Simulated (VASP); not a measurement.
# Hf2TaN2 (P4/mmm) in VASP: further runs

The runs below take Hf2TaN2 through single point, with PBE.

All numbers are computed with VASP 6.6.1; they aren't measurements. Logs are shortened: lines on timing, memory, paths and dates and some standing lists are left out, and cuts for length are marked.

**1. The cell of the first run**

Symmetry: P4/mmm, No. 123, tetragonal system. The conventional cell has a = 3.769 Å, b = 3.769 Å, c = 5.144 Å, α = 90.00°, β = 90.00°, γ = 90.00°. Hf (site symmetry mmm) has 4 N at 2.29 Å and 4 Hf at 2.67 Å within 3.0 Å. Ta (site symmetry 4/mmm) has 8 N at 2.95 Å and 8 Hf at 3.19 Å and 4 Ta at 3.77 Å within 3.9 Å. N (site symmetry 4mm) has 4 Hf at 2.29 Å and 2 N at 2.55 to 2.60 Å and 4 Ta at 2.95 Å within 3.0 Å.

The cell was generated, and may not be a known phase.

**2. Single point, PBE, collinear spin**

Input file INCAR:

```
PREC     = Accurate       # precision mode
ENCUT    = 600            # plane-wave cutoff, eV
EDIFF    = 1E-6           # SCF threshold, eV
ISMEAR   = 0              # smearing method
SIGMA    = 0.1            # smearing width, eV
LREAL    = False          # projectors in reciprocal space
LASPH    = True           # aspherical terms in the spheres
NELM     = 200            # most SCF steps
ALGO     = Normal         # electronic algorithm
ISIF     = 2              # what is computed and relaxed
LWAVE    = False          # write WAVECAR
LCHARG   = False          # write CHGCAR
ISPIN    = 2              # spin polarisation
MAGMOM   = 0 0 1 0 0      # initial moments
LORBIT   = 11             # projections on sites
LMAXMIX  = 4              # l up to which the mixer works
GGA      = PE             # functional
NBANDS   = 32             # bands
GGA_COMPAT= False
```

Input file KPOINTS:

```
regular mesh
0
Gamma
  4 4 4
```

Input file POSCAR:

```
Hf2TaN2
1.0
    3.7693756117      0.0000000000      0.0000000000
    0.0000000000      3.7693756117      0.0000000000
    0.0000000000      0.0000000000      5.1436456840
Hf Ta N
2 1 2
Direct
    0.0000000000      0.5000000000      0.5000000000
    0.5000000000      0.0000000000      0.5000000000
    0.0000000000      0.0000000000      0.0000000000
    0.5000000000      0.5000000000      0.2474057237
    0.5000000000      0.5000000000      0.7525942763
```

Potentials or basis: VASP PAW PBE potentials, release 64 (Hf_pv, Ta_pv, N).

Command:

```
> cat potpaw_PBE.64/Hf_pv/POTCAR potpaw_PBE.64/Ta_pv/POTCAR potpaw_PBE.64/N/POTCAR > POTCAR
> mpirun -np 1 vasp_std > vasp.out
```

OUTCAR:

```text
PREC = Accurate
   ENCUT = 600
   EDIFF = 1E-6
   ISMEAR = 0
   LREAL = False
   LASPH = True
   NELM = 200
   ISIF = 2
   ISPIN = 2
   LORBIT = 11
   GGA = PE

 ion  position               nearest neighbor table
   1  0.000  0.500  0.500-   4 2.29   5 2.29   4 2.29   5 2.29   2 2.67   2 2.67   2 2.67   2 2.67
                             3 3.19   3 3.19   3 3.19   3 3.19
   2  0.500  0.000  0.500-   4 2.29   5 2.29   4 2.29   5 2.29   1 2.67   1 2.67   1 2.67   1 2.67
                             3 3.19   3 3.19   3 3.19   3 3.19
   3  0.000  0.000  0.000-   1 3.19   2 3.19   1 3.19   2 3.19   1 3.19   1 3.19   2 3.19   2 3.19

   4  0.500  0.500  0.247-   1 2.29   2 2.29   2 2.29   1 2.29
   5  0.500  0.500  0.753-   1 2.29   2 2.29   2 2.29   1 2.29

  LATTYP: Found a simple tetragonal cell.
 ALAT       =     3.7693756117
 C/A-ratio  =     1.3645882538

  Lattice vectors:

 A1 = (   3.7693756117,   0.0000000000,   0.0000000000)
 A2 = (   0.0000000000,   3.7693756117,   0.0000000000)
 A3 = (   0.0000000000,   0.0000000000,   5.1436456840)

Analysis of symmetry for initial positions (statically):
=====================================================================
 Subroutine PRICEL returns:
 Original cell was already a primitive cell.

 Routine SETGRP: Setting up the symmetry group for a
 simple tetragonal supercell.

 Subroutine GETGRP returns: Found 16 space group operations
 (whereof 16 operations were pure point group operations)
 out of a pool of 16 trial point group operations.

The static configuration has the point symmetry D_4h.

Analysis of symmetry for dynamics (positions and initial velocities):
=====================================================================
 Subroutine PRICEL returns:
 Original cell was already a primitive cell.

 Routine SETGRP: Setting up the symmetry group for a
 simple tetragonal supercell.

 Subroutine GETGRP returns: Found 16 space group operations
 (whereof 16 operations were pure point group operations)
 out of a pool of 16 trial point group operations.

The dynamic configuration has the point symmetry D_4h.

Analysis of structural, dynamic, and magnetic symmetry:
=====================================================================
 Subroutine PRICEL returns:
 Original cell was already a primitive cell.

 Routine SETGRP: Setting up the symmetry group for a
 simple tetragonal supercell.

 Subroutine GETGRP returns: Found 16 space group operations
 (whereof 16 operations were pure point group operations)
 out of a pool of 16 trial point group operations.

The overall configuration has the point symmetry D_4h.

 Subroutine INISYM returns: Found 16 space group operations
 (whereof 16 operations are pure point group operations),
 and found     1 'primitive' translations

----------------------------------------------------------------------------------------

                                     Primitive cell

  volume of cell :      73.0819

  direct lattice vectors                    reciprocal lattice vectors
     3.769375612  0.000000000  0.000000000     0.265295928  0.000000000  0.000000000
     0.000000000  3.769375612  0.000000000     0.000000000  0.265295928  0.000000000
     0.000000000  0.000000000  5.143645684     0.000000000  0.000000000  0.194414635

  length of vectors
     3.769375612  3.769375612  5.143645684     0.265295928  0.265295928  0.194414635

  position of ions in fractional coordinates (direct lattice)
     0.000000000  0.500000000  0.500000000
     0.500000000  0.000000000  0.500000000
     0.000000000  0.000000000  0.000000000
     0.500000000  0.500000000  0.247405724
     0.500000000  0.500000000  0.752594276

  ion indices of the primitive-cell ions
   primitive index   ion index
                 1           1
                 2           2
                 3           3
                 4           4
                 5           5

----------------------------------------------------------------------------------------

 KPOINTS: regular mesh

Automatic generation of k-mesh.
 Grid dimensions read from file:
 generate k-points for:    4    4    4

 Generating k-lattice:

  Cartesian coordinates                     Fractional coordinates (reciprocal lattice)
     0.066323982  0.000000000  0.000000000     0.250000000  0.000000000  0.000000000
     0.000000000  0.066323982  0.000000000     0.000000000  0.250000000  0.000000000
     0.000000000  0.000000000  0.048603659     0.000000000  0.000000000  0.250000000

  Length of vectors
     0.066323982  0.066323982  0.048603659

  Shift w.r.t. Gamma in fractional coordinates (k-lattice)
     0.000000000  0.000000000  0.000000000

 Subroutine IBZKPT returns following result:
 ===========================================

 Found     18 irreducible k-points:

 Following reciprocal coordinates:
            Coordinates               Weight
  0.000000  0.000000  0.000000      1.000000
  0.250000  0.000000  0.000000      4.000000
[... 71 lines left out ...]
  free energy    TOTEN  =       -45.77005539 eV

  energy without entropy =      -45.75730100  energy(sigma->0) =      -45.76367820

 E-fermi :   5.7844     XC(G=0): -11.9770

 val. band max:        5.7758846295   @ k =   0.2500   0.0000   0.5000
 cond. band min:       5.8394948215   @ k =   0.2500   0.0000   0.2500
 fundamental gap:      0.0636101920
 Fermi energy:         5.7843517892

 spin component 1

 k-point     1 :       0.0000    0.0000    0.0000
  band No.  band energies     occupation
      1     -29.7832      1.00000
      2     -29.7832      1.00000
      3     -29.7242      1.00000
      4     -25.2610      1.00000
      5     -25.2610      1.00000
      6     -24.7064      1.00000
[... 24 lines left out ...]
     31      14.1076      0.00000
     32      14.3220      0.00000

 k-point     2 :       0.2500    0.0000    0.0000
  band No.  band energies     occupation
      1     -29.8036      1.00000
      2     -29.7814      1.00000
      3     -29.7193      1.00000
      4     -25.0950      1.00000
      5     -25.0401      1.00000
      6     -24.6235      1.00000
[... 24 lines left out ...]
     31      11.7341      0.00000
     32      12.6645      0.00000
[... 523 lines left out ...]
     31      11.8259      0.00000
     32      12.0512      0.00000

 k-point    18 :       0.5000    0.5000    0.5000
  band No.  band energies     occupation
      1     -29.8229      1.00000
      2     -29.8228      1.00000
      3     -29.7149      1.00000
      4     -25.7541      1.00000
      5     -25.4955      1.00000
      6     -24.4018      1.00000
[... 24 lines left out ...]
     31      11.6731      0.00000
     32      12.3026      0.00000
 Fermi energy:         5.7843517892

 spin component 2

 k-point     1 :       0.0000    0.0000    0.0000
  band No.  band energies     occupation
      1     -29.7834      1.00000
      2     -29.7834      1.00000
      3     -29.7245      1.00000
      4     -25.2610      1.00000
      5     -25.2610      1.00000
      6     -24.7064      1.00000
[... 24 lines left out ...]
     31      14.1076      0.00000
     32      14.3220      0.00000

 k-point     2 :       0.2500    0.0000    0.0000
  band No.  band energies     occupation
      1     -29.8038      1.00000
      2     -29.7816      1.00000
      3     -29.7195      1.00000
      4     -25.0950      1.00000
      5     -25.0401      1.00000
      6     -24.6235      1.00000
[... 24 lines left out ...]
     31      11.7341      0.00000
     32      12.6645      0.00000
[... 523 lines left out ...]
     31      11.8259      0.00000
     32      12.0511      0.00000

 k-point    18 :       0.5000    0.5000    0.5000
  band No.  band energies     occupation
      1     -29.8230      1.00000
      2     -29.8230      1.00000
      3     -29.7151      1.00000
      4     -25.7540      1.00000
      5     -25.4955      1.00000
      6     -24.4018      1.00000
[... 24 lines left out ...]
     31      11.6731      0.00000
     32      12.3027      0.00000

------------------------ aborting loop because EDIFF is reached ----------------------------------------

  FORCE on cell =-STRESS in cart. coord.  units (eV):
  Direction    XX          YY          ZZ          XY          YZ          ZX
  --------------------------------------------------------------------------------------
  -------------------------------------------------------------------------------------
  Total       -0.7204155     -0.7204155     -0.4342770      0.0000000      0.0000000      0.0000000
  in kB      -15.7936943    -15.7936943     -9.5206697      0.0000000      0.0000000      0.0000000
  external PRESSURE =     -13.7026861 kB  Pullay stress =       0.0000000 kB

 VOLUME and BASIS-vectors are now :
 -----------------------------------------------------------------------------
  energy-cutoff  :      600.00
  volume of cell :       73.08
      direct lattice vectors                 reciprocal lattice vectors
     3.769375612  0.000000000  0.000000000     0.265295928  0.000000000  0.000000000
     0.000000000  3.769375612  0.000000000     0.000000000  0.265295928  0.000000000
     0.000000000  0.000000000  5.143645684     0.000000000  0.000000000  0.194414635

 POSITION                                       TOTAL-FORCE (eV/Angst)
 -----------------------------------------------------------------------------------
      0.00000      1.88469      2.57182         0.000000      0.000000      0.000000
      1.88469      0.00000      2.57182         0.000000      0.000000      0.000000
      0.00000      0.00000      0.00000         0.000000      0.000000      0.000000
      1.88469      1.88469      1.27257        -0.000000     -0.000000      0.097622
      1.88469      1.88469      3.87108         0.000000     -0.000000     -0.097622
 -----------------------------------------------------------------------------------
    total drift:                                0.000000      0.000000      0.000000

  FREE ENERGIE OF THE ION-ELECTRON SYSTEM (eV)
  ---------------------------------------------------
  free  energy   TOTEN  =       -45.7700553917 eV

  energy  without entropy=      -45.7573009991  energy(sigma->0) =      -45.76367820

 total charge

# of ion       s       p       d       tot
------------------------------------------
    1        0.365   6.538   1.955   8.858
    2        0.365   6.538   1.955   8.858
    3        0.284   6.041   2.164   8.489
    4        1.267   2.296   0.000   3.563
    5        1.267   2.296   0.000   3.563
--------------------------------------------------
tot          3.548  23.709   6.073  33.330

 magnetization (x)

# of ion       s       p       d       tot
------------------------------------------
    1       -0.000  -0.000   0.000   0.000
    2       -0.000  -0.000   0.000   0.000
    3       -0.000  -0.000  -0.000  -0.000
    4       -0.000   0.000   0.000   0.000
    5       -0.000   0.000   0.000   0.000
--------------------------------------------------
tot         -0.000   0.000  -0.000  -0.000
```

Run time: 1.8 min. Hardware: 1 thread of Intel Xeon (Emerald Rapids), shared host; peak memory 0.27 GiB.

What came out:

| Quantity | Value |
| --- | --- |
| Free energy | -45.7701 eV |
| Pressure | -1.4 GPa |
| Largest force | 0.098 eV/Å |
| Net moment | 0.00 μB per cell |
| Valence electrons inside the program's atomic spheres | Hf 8.86; Ta 8.49; N 3.56 |

Forces on the atoms (eV/Å):
```
Hf   0.000  0.000  0.000
Hf   0.000  0.000  0.000
Ta   0.000  0.000  0.000
N    0.000  0.000  0.098
N    0.000  0.000 -0.098
```

Levels at points of the mesh, in eV from the Fermi level:
Spin up:
```tsv
k point	band 18	band 19	band 20	band 21	band 22	band 23	band 24	band 25
(0.00, 0.00, 0.00)	-2.16	-2.10	-0.38	0.12	0.59	0.59	0.91	1.44
(0.50, 0.00, 0.00)	-1.09	-0.87	-0.50	0.43	1.06	1.61	1.66	1.67
(0.50, 0.50, 0.00)	-1.91	-0.71	-0.64	-0.64	1.58	1.58	1.71	1.85
(0.00, 0.00, 0.50)	-2.74	-2.07	-1.39	-1.10	1.19	1.21	1.37	1.37
(0.50, 0.00, 0.50)	-1.62	-1.48	-0.68	-0.22	0.85	1.49	1.53	2.28
(0.50, 0.50, 0.50)	-1.80	-0.69	-0.69	0.64	0.64	1.35	1.48	1.68
```
Spin down:
| k point | band 19 | band 20 | band 21 | band 22 | band 23 | band 24 |
| --- | --- | --- | --- | --- | --- | --- |
| (0.00, 0.00, 0.00) | -2.10 | -0.38 | 0.12 | 0.59 | 0.59 | 0.91 |
| (0.50, 0.00, 0.00) | -0.87 | -0.50 | 0.43 | 1.06 | 1.61 | 1.66 |
| (0.50, 0.50, 0.00) | -0.71 | -0.64 | -0.64 | 1.57 | 1.57 | 1.71 |
| (0.00, 0.00, 0.50) | -2.07 | -1.39 | -1.10 | 1.19 | 1.21 | 1.37 |
| (0.50, 0.00, 0.50) | -1.48 | -0.68 | -0.22 | 0.85 | 1.49 | 1.53 |
| (0.50, 0.50, 0.50) | -0.69 | -0.69 | 0.64 | 0.64 | 1.35 | 1.48 |

Caveat: the k points lie up to 0.42 Å⁻¹ apart; spin-orbit coupling is left out, which moves the levels of the heavy elements.

**3. Single point, PBE, collinear spin**

This run uses another cell than the first one, of 16.79 Å³/atom.

Input file INCAR:

```
ALGO     = Normal         # electronic algorithm
EDIFF    = 1E-6           # SCF threshold, eV
ENCUT    = 600            # plane-wave cutoff, eV
GGA      = PE             # functional
GGA_COMPAT= False        
ISIF     = 2              # what is computed and relaxed
ISMEAR   = 0              # smearing method
ISPIN    = 2              # spin polarisation
LASPH    = True           # aspherical terms in the spheres
LCHARG   = False          # write CHGCAR
LMAXMIX  = 4              # l up to which the mixer works
LORBIT   = 11             # projections on sites
LREAL    = False          # projectors in reciprocal space
LWAVE    = False          # write WAVECAR
MAGMOM   = 0 0 1 0 0      # initial moments
NBANDS   = 32             # bands
NELM     = 200            # most SCF steps
PREC     = Accurate       # precision mode
SIGMA    = 0.1            # smearing width, eV
```

Input file KPOINTS:

```
k-points
0
Gamma
  4 4 4
```

Input file POSCAR:

```
Hf2TaN2
1.0
    3.9554573300      0.0000000000      0.0000000000
    0.0000000000      3.9554573300      0.0000000000
    0.0000000000      0.0000000000      5.3654614000
Hf Ta N
2 1 2
Direct
    0.0000000000      0.5000000000      0.5000000000
    0.5000000000      0.0000000000      0.5000000000
    0.0000000000      0.0000000000      0.0000000000
    0.5000000000      0.5000000000      0.2399999900
    0.5000000000      0.5000000000      0.7600000100
```

Potentials or basis: VASP PAW PBE potentials, release 64 (Hf_pv, Ta_pv, N).

Command:

```
> cat potpaw_PBE.64/Hf_pv/POTCAR potpaw_PBE.64/Ta_pv/POTCAR potpaw_PBE.64/N/POTCAR > POTCAR
> mpirun -np 1 vasp_std > vasp.out
```

It took 90 s on 1 thread of Intel Xeon (Emerald Rapids), shared host; peak memory 0.31 GiB.

The run converged. Its results:

```
Free energy                                           : -44.9297 eV
Pressure                                              : -18.9 GPa
Largest force                                         : 1.663 eV/Å
Net moment                                            : -0.04 μB per cell
Site moments                                          : Hf +0.00; Ta -0.04; N +0.00 μB
Valence electrons inside the program's atomic spheres : Hf 8.46; Ta 8.40; N 3.48
```

Forces in eV/Å, atoms in the order of the input:
```
Hf   0.000  0.000  0.000
Hf   0.000  0.000  0.000
Ta   0.000  0.000  0.000
N    0.000  0.000  1.663
N    0.000  0.000 -1.663
```

Stress tensor (GPa, compression positive):
```
-19.42   0.00   0.00
  0.00 -19.42   0.00
  0.00   0.00 -17.80
```

Levels at points of the mesh, in eV from the Fermi level:
Spin up:
| k point | band 18 | band 19 | band 20 | band 21 | band 22 | band 23 | band 24 | band 25 |
| --- | --- | --- | --- | --- | --- | --- | --- | --- |
| (0.00, 0.00, 0.00) | -1.67 | -1.67 | -0.59 | 0.33 | 0.60 | 0.60 | 0.90 | 1.25 |
| (0.50, 0.00, 0.00) | -0.78 | -0.53 | -0.24 | 0.27 | 0.74 | 1.33 | 1.47 | 1.60 |
| (0.50, 0.50, 0.00) | -1.87 | -0.55 | -0.46 | -0.46 | 1.37 | 1.43 | 1.43 | 1.52 |
| (0.00, 0.00, 0.50) | -2.39 | -1.59 | -1.13 | -1.07 | 0.95 | 1.06 | 1.21 | 1.21 |
| (0.50, 0.00, 0.50) | -1.25 | -1.22 | -0.84 | -0.19 | 0.80 | 1.41 | 1.53 | 2.18 |
| (0.50, 0.50, 0.50) | -1.42 | -0.42 | -0.42 | 0.66 | 0.66 | 0.84 | 1.13 | 1.39 |
Spin down:
| k point | band 19 | band 20 | band 21 | band 22 | band 23 | band 24 |
| --- | --- | --- | --- | --- | --- | --- |
| (0.00, 0.00, 0.00) | -1.67 | -0.60 | 0.33 | 0.58 | 0.58 | 0.89 |
| (0.50, 0.00, 0.00) | -0.55 | -0.26 | 0.26 | 0.73 | 1.33 | 1.46 |
| (0.50, 0.50, 0.00) | -0.54 | -0.46 | -0.46 | 1.35 | 1.41 | 1.41 |
| (0.00, 0.00, 0.50) | -1.58 | -1.15 | -1.10 | 0.94 | 1.04 | 1.18 |
| (0.50, 0.00, 0.50) | -1.24 | -0.85 | -0.21 | 0.77 | 1.40 | 1.53 |
| (0.50, 0.50, 0.50) | -0.43 | -0.43 | 0.65 | 0.65 | 0.83 | 1.11 |

Caveat: the k points lie up to 0.40 Å⁻¹ apart; spin-orbit coupling is left out, which moves the levels of the heavy elements; forces of over 1 eV/Å act on the atoms, so gaps and moduli don't describe the material at rest.
